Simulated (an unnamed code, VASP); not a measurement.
**One calculation of Al, two programs**

```xyz
3
Lattice="4.6147 0.0000 0.0000 -2.3074 3.9965 0.0000 0.0000 0.0000 2.7898" Properties=species:S:1:pos:R:3 pbc="T T T"
Al    0.0000    2.6643    1.3949
Al    0.0000    0.0000    0.0000
Al    2.3074    1.3322    1.3949
```

Alike in both runs: functional PBE; k mesh 12 × 12 × 16; occupations gaussian, width 0.1 eV; no spin polarisation.

The unnamed code relaxed the structure, and its values are those at the end. VASP's run is a single point on that final structure, the one shown.

|  | VASP | unnamed code |
| --- | --- | --- |
| version | VASP 6.6.1 | unnamed code |
| potentials or method | VASP PAW PBE potentials, release 64 (Al) | scalar-relativistic, plane waves, PAW |
| plane-wave cutoff (eV) | 520 | 420 |
| valence electrons in the cell | 9 | 9 |

```tsv
	VASP	unnamed code	unnamed code less VASP
gap on the k mesh at the Fermi level (eV)	none	none	-
pressure (GPa)	0.0	0.0	+0.02
```

A gap of «none» marks a metal or a gap that the smearing closes.
